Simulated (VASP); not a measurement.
# TiAl3H in VASP: notebook

Runs on TiAl3H. Level: LDA. Tasks: single point.

Program: VASP 6.6.1. These are calculated values, not measurements. Logs are shortened: lines on timing, memory, paths and dates and some standing lists are left out, and cuts for length are marked.

### Step 1. The cell of the first run

The cell holds a slab with vacuum, 10 atoms: a = 5.013 Å, b = 5.013 Å, c = 22.068 Å, α = 90.00°, β = 90.00°, γ = 64.41°.

### Step 2. Single point, LDA

File INCAR:

```
PREC = Accurate
ENCUT = 520
EDIFF = 1E-7
ISMEAR = 0
SIGMA = 0.1
LREAL = F
LASPH = T
NELM = 60
ALGO = Normal
ISIF = 2
LWAVE = F
LCHARG = F
LDIPOL = T
IDIPOL = 3
DIPOL = 0.5 0.5 0.307
NBANDS = 33
```

File KPOINTS:

```
regular mesh
0
Gamma
  6 6 1
```

File POSCAR:

```
TiAl3H
1.0
    5.0133158832      0.0000000000      0.0000000000
    2.1650041019      4.5217356605      0.0000000000
    0.0000000000      0.0000000000     22.0677223531
Al Ti H
6 2 2
Direct
    0.5000000000      0.0000000000      0.1812602105
    0.0000000000      0.5000000000      0.1812602105
    0.0000000000      0.0000000000      0.2418017965
    0.0000000000      0.5000000000      0.3061179612
    0.5000000000      0.0000000000      0.3061179612
    0.5000000000      0.5000000000      0.3655892631
    0.5000000000      0.5000000000      0.2418017965
    0.0000000000      0.0000000000      0.3624433202
    0.0000000000     -0.2229063610      0.4439843041
    0.0000000000      0.2229063610      0.4439843041
```

Potentials or basis: VASP PAW LDA potentials, release 64 (Al, Ti_sv, H).

Run with:

```
$ cat potpaw_LDA.64/Al/POTCAR potpaw_LDA.64/Ti_sv/POTCAR potpaw_LDA.64/H/POTCAR > POTCAR
$ mpirun -np 1 vasp_std > vasp.out
```

OUTCAR:

```text
PREC = Accurate
   ENCUT = 520
   EDIFF = 1E-7
   ISMEAR = 0
   LREAL = F
   LASPH = T
   NELM = 60
   ISIF = 2

 ion  position               nearest neighbor table
   1  0.500  0.000  0.181-   2 2.67   2 2.67   5 2.76   7 2.84   7 2.84   3 2.84   3 2.84
   2  0.000  0.500  0.181-   1 2.67   1 2.67   4 2.76   3 2.84   3 2.84   7 2.84   7 2.84
   3  0.000  0.000  0.242-   8 2.66   7 2.67   7 2.67   2 2.84   2 2.84   1 2.84   1 2.84   4 2.88
                             4 2.88   5 2.88   5 2.88
   4  0.000  0.500  0.306-   5 2.67   5 2.67   2 2.76   8 2.80   8 2.80   6 2.83   6 2.83   3 2.88
                             3 2.88   7 2.88   7 2.88
   5  0.500  0.000  0.306-   4 2.67   4 2.67   1 2.76   8 2.80   8 2.80   6 2.83   6 2.83   7 2.88
                             7 2.88   3 2.88   3 2.88
   6  0.500  0.500  0.366-   8 2.67   8 2.67   7 2.73   5 2.83   5 2.83   4 2.83   4 2.83
   7  0.500  0.500  0.242-   3 2.67   3 2.67   6 2.73   1 2.84   1 2.84   2 2.84   2 2.84   5 2.88
                             5 2.88   4 2.88   4 2.88
   8  0.000  0.000  0.362-   3 2.66   6 2.67   6 2.67   4 2.80   4 2.80   5 2.80   5 2.80
   9  0.000  0.777  0.444-
  10  0.000  0.223  0.444-

  LATTYP: Found a base centered orthorhombic cell.
 ALAT       =     5.3440596354
 B/A-ratio  =     1.5875142919
 C/A-ratio  =     4.1293929819

  Lattice vectors:

 A1 = (  -2.1650041019,  -4.5217356605,   0.0000000000)
 A2 = (   5.0133158832,   0.0000000000,   0.0000000000)
 A3 = (   0.0000000000,   0.0000000000,  22.0677223531)

Analysis of symmetry for initial positions (statically):
=====================================================================
 Subroutine PRICEL returns:
 Original cell was already a primitive cell.

 Routine SETGRP: Setting up the symmetry group for a
 base centered orthorhombic supercell.

 Subroutine GETGRP returns: Found  2 space group operations
 (whereof  2 operations were pure point group operations)
 out of a pool of  8 trial point group operations.

The static configuration has the point symmetry C_2 .

Analysis of symmetry for dynamics (positions and initial velocities):
=====================================================================
 Subroutine PRICEL returns:
 Original cell was already a primitive cell.

 Routine SETGRP: Setting up the symmetry group for a
 base centered orthorhombic supercell.

 Subroutine GETGRP returns: Found  2 space group operations
 (whereof  2 operations were pure point group operations)
 out of a pool of  8 trial point group operations.

[... 128 lines left out ...]
   IALGO  =     38    algorithm
   IMIX   =      4    mixing-type and parameters
     AMIX     =   0.40;   BMIX     =  1.00
     AMIX_MAG =   1.60;   BMIX_MAG =  1.00
  volume/ion in A,a.u.               =      50.03       337.59
  Fermi-wavevector in a.u.,A,eV,Ry     =   0.728053  1.375821  7.211925  0.530062
  Thomas-Fermi vector in A             =   1.819430
   LORBIT       =      0    0 simple, 1 ext, 2 COOP (PROOUT), +10 PAW based schemes
   GGA     = CA    functional components
   LHFCALC =     F    Hartree Fock is set to
   AEXX    =    0.0000 exact exchange contribution
   IVDW    =     0    specifies the selected vdW correction
   LEPSILON=     F    determine dielectric tensor
   LRPA    =     F    only Hartree local field effects (RPA)
 non-spin polarized calculation
 Gauss-broadening in eV      SIGMA  =   0.10
  energy-cutoff  :      520.00
  volume of cell :      500.25
 maximum number of plane-waves:     13496
 NGX is ok and might be reduce to    40

 dipolmoment           0.000000      0.000000     -0.000026 electrons x Angstroem

 number of electron      44.0000003 magnetization

 dipolmoment           0.000000      0.000000      0.229684 electrons x Angstroem

 Free energy of the ion-electron system (eV)
  ---------------------------------------------------
  ext. energy  EPLUGINS =         0.00000000
  ---------------------------------------------------
  free energy    TOTEN  =       -45.39308948 eV

  energy without entropy =      -45.35114425  energy(sigma->0) =      -45.37211687

 E-fermi :  -1.8657     XC(G=0):  -3.9255

 val. band max:       -1.8885304553   @ k =  -0.1667  -0.3333   0.0000
 cond. band min:      -1.8652213158   @ k =   0.3333   0.1667   0.0000
 fundamental gap:      0.0233091395
 Fermi energy:        -1.8657052164

 k-point     1 :       0.0000    0.0000    0.0000
  band No.  band energies     occupation
      1     -57.6963      2.00000
      2     -57.6572      2.00000
      3     -34.5136      2.00000
      4     -34.4546      2.00000
      5     -34.3258      2.00000
      6     -34.2772      2.00000
[... 709 lines left out ...]
     32       1.6741      0.00000
     33       1.7682      0.00000

------------------------ aborting loop because EDIFF is reached ----------------------------------------

 vacuum level on the upper side and lower side of the slab       (xc-potential included)         0.880        -0.910

  FORCE on cell =-STRESS in cart. coord.  units (eV):
  Direction    XX          YY          ZZ          XY          YZ          ZX
  --------------------------------------------------------------------------------------
  -------------------------------------------------------------------------------------
  Total       -6.3706773     -3.6435868     -6.8511677     -1.0848260      0.0000000      0.0000000
  in kB      -20.4036768    -11.6694920    -21.9425669     -3.4744248      0.0000000      0.0000000
  external PRESSURE =     -18.0052452 kB  Pullay stress =       0.0000000 kB

 VOLUME and BASIS-vectors are now :
 -----------------------------------------------------------------------------
  energy-cutoff  :      520.00
  volume of cell :      500.25
      direct lattice vectors                 reciprocal lattice vectors
     5.013315883  0.000000000  0.000000000     0.199468779 -0.095505522  0.000000000
     2.165004102  4.521735661  0.000000000     0.000000000  0.221154016  0.000000000
     0.000000000  0.000000000 22.067722353     0.000000000  0.000000000  0.045315053

 POSITION                                       TOTAL-FORCE (eV/Angst)
 -----------------------------------------------------------------------------------
      2.50666      0.00000      4.00000        -0.000000      0.000000      0.580851
      1.08250      2.26087      4.00000         0.000000      0.000000      0.553279
      0.00000      0.00000      5.33601         0.000000      0.000000     -0.679143
      1.08250      2.26087      6.75533        -0.000000      0.000000     -0.244211
      2.50666      0.00000      6.75533         0.000000      0.000000     -0.114589
      3.58916      2.26087      8.06772         0.000000      0.000000      0.922121
      3.58916      2.26087      5.33601         0.000000      0.000000     -0.279178
      0.00000      0.00000      7.99830         0.000000      0.000000      2.236363
      1.68241      3.51381      9.79772         0.952919      0.350288     -1.487746
      0.48259      1.00792      9.79772        -0.952919     -0.350288     -1.487746
 -----------------------------------------------------------------------------------
    total drift:                                0.000000      0.000000     -0.000160

  FREE ENERGIE OF THE ION-ELECTRON SYSTEM (eV)
  ---------------------------------------------------
  free  energy   TOTEN  =       -45.3930894828 eV

  energy  without entropy=      -45.3511442500  energy(sigma->0) =      -45.37211687

 vacuum level on the upper side and lower side of the slab         4.372         2.538
```

OSZICAR:

```text
N       E                     dE             d eps       ncg     rms          rms(c)
DAV:   1     0.272179568564E+03    0.27218E+03   -0.18699E+04  1608   0.103E+03
DAV:   2    -0.166408795017E+02   -0.28882E+03   -0.28070E+03  1590   0.270E+02
DAV:   3    -0.456287876036E+02   -0.28988E+02   -0.28536E+02  2189   0.732E+01
[... 20 lines left out ...]
DAV:  24    -0.453930851853E+02   -0.31401E-05   -0.69273E-08  1143   0.115E-03    0.278E-04
DAV:  25    -0.453930877223E+02   -0.25370E-05   -0.99082E-08  1257   0.866E-04    0.209E-04
DAV:  26    -0.453930888282E+02   -0.11059E-05   -0.22762E-08  1068   0.576E-04    0.122E-04
DAV:  27    -0.453930890776E+02   -0.24937E-06   -0.39854E-09  1100   0.310E-04    0.786E-05
DAV:  28    -0.453930893848E+02   -0.30725E-06   -0.22479E-09  1025   0.181E-04    0.717E-05
DAV:  29    -0.453930894828E+02   -0.97970E-07   -0.13071E-09   992   0.228E-04
   1 F= -.45393089E+02 E0= -.45372117E+02  d E =-.419452E-01
```

Run time: 7.1 min. Hardware: 1 thread of Intel Xeon 6975P-C (Granite Rapids), shared host; peak memory 0.61 GiB.

Results:

```
Free energy            : -45.3931 eV
Largest force          : 2.236 eV/Å
Band gap on the k mesh : zero (bands 22 and 23 overlap by 0.61 eV)
```

Forces in eV/Å, atoms in the order of the input:
```
Al   0.000  0.000  0.581
Al   0.000  0.000  0.553
Al   0.000  0.000 -0.679
Al   0.000  0.000 -0.244
Al   0.000  0.000 -0.115
Al   0.000  0.000  0.922
Ti   0.000  0.000 -0.279
Ti   0.000  0.000  2.236
H    0.953  0.350 -1.488
H   -0.953 -0.350 -1.488
```

### Step 3. Single point, LDA

File INCAR:

```
SYSTEM = TiAl3H
  PREC = Accurate
  ENCUT = 520
  EDIFF = 1E-6
  ISMEAR = 0
  SIGMA = 0.1
  LREAL = .FALSE.
  LASPH = .TRUE.
  NELM = 100
  ALGO = Normal
  ISIF = 2
  LWAVE = .FALSE.
  LCHARG = .FALSE.
  LDIPOL = .TRUE.
  IDIPOL = 3
  DIPOL = 0.5 0.5 0.305
  GGA = CA
  NBANDS = 33
```

File KPOINTS:

```
regular mesh
0
G
  6 6 1
  0 0 0
```

POSCAR, as its differences from that of step 2:

```diff
@@ -16,3 +16,3 @@
     0.0000000000      0.0000000000      0.3624433202
-    0.0000000000     -0.2229063610      0.4439843041
-    0.0000000000      0.2229063610      0.4439843041
+    0.0000000000     -0.0648273533      0.4294834873
+    0.0000000000      0.0648273533      0.4294834873
```

Potentials or basis: VASP PAW LDA potentials, release 64 (Al, Ti_sv, H).

Run with:

```
$ cat potpaw_LDA.64/Al/POTCAR potpaw_LDA.64/Ti_sv/POTCAR potpaw_LDA.64/H/POTCAR > POTCAR
$ mpirun -np 1 vasp_std > vasp.out
```

It took 7 min on 1 thread of Intel Xeon 6975P-C (Granite Rapids), shared host; peak memory 0.6 GiB.

The run converged. Its results:

```
Free energy            : -45.1784 eV
Largest force          : 8.438 eV/Å
Band gap on the k mesh : zero (bands 22 and 23 overlap by 0.23 eV)
```

Forces on the atoms (eV/Å):
```
Al   0.000  0.000  0.556
Al   0.000  0.000  0.557
Al   0.000  0.000 -0.796
Al   0.000  0.000 -0.070
Al   0.000  0.000 -0.083
Al   0.000  0.000  0.301
Ti   0.000  0.000 -0.439
Ti   0.000  0.000 -7.961
H   -2.766 -6.914  3.968
H    2.766  6.914  3.968
```

Levels at points of the mesh, in eV from the Fermi level:
```tsv
k point	band 18	band 19	band 20	band 21	band 22	band 23	band 24	band 25	band 26	band 27
(0.00, 0.00, 0.00)	-1.07	-0.99	-0.95	-0.74	-0.34	-0.12	0.34	1.15	1.35	1.93
(0.50, 0.00, 0.00)	-1.39	-0.65	-0.52	-0.07	-0.04	0.28	0.46	0.91	1.17	2.04
(0.00, 0.50, 0.00)	-1.39	-0.73	-0.52	-0.07	-0.06	0.48	0.53	0.90	1.12	2.04
(0.50, 0.50, 0.00)	-1.84	-0.68	-0.30	-0.30	0.11	0.33	0.72	0.87	0.89	1.44
```

The gap in the log of VASP goes by the Fermi energy; the results here count the filled bands.